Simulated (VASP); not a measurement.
A run of VASP 6.6.1 is set up as follows.

Contents of INCAR:

```
SYSTEM = GaSb3
PREC = Accurate ; ENCUT = 500
EDIFF = 1E-6 ; ISMEAR = -1
SIGMA = 0.1 ; LREAL = .False.
LASPH = .True. ; NELM = 120
ALGO = Normal ; ISIF = 2
LWAVE = .False. ; LCHARG = .True.
GGA = PE ; IVDW = 13
LELF = .True. ; LVHAR = .True.
NBANDS = 22 ; GGA_COMPAT = .False.
```

The input KPOINTS:

```
regular mesh
0
Gamma
  6 6 6
  0 0 0
```

Contents of POSCAR:

```
GaSb3
1.0
    0.0000000000      3.6673523587      3.6673523587
    3.6673523587      0.0000000000      3.6673523587
    3.6673523587      3.6673523587      0.0000000000
Ga Sb
1 3
Direct
    0.0000000000      0.0000000000      0.0000000000
    0.2500000000      0.2500000000      0.2500000000
    0.7500000000      0.7500000000      0.7500000000
    0.5000000000      0.5000000000      0.5000000000
```

Potentials or basis: VASP PAW PBE potentials, release 64 (Ga_d, Sb).

The run is started by

```bash
$ cat potpaw_PBE.64/Ga_d/POTCAR potpaw_PBE.64/Sb/POTCAR > POTCAR
$ mpirun -np 1 vasp_std > vasp.out
```

**Question.** Predict the band gap on the k mesh.

**Answer.** Zero (bands 14 and 15 overlap by 3.88 eV).

**Question.** What does it give for the pressure?

**Answer.** -1.1 GPa.

Caveat: spin-orbit coupling is left out, which moves the levels of the heavy elements.

The PBE+D4 single point behind this (4 atoms in its input) needed 45 s of wall time on one MPI rank of Intel Xeon 8481C. The host was shared, so the time is rough.
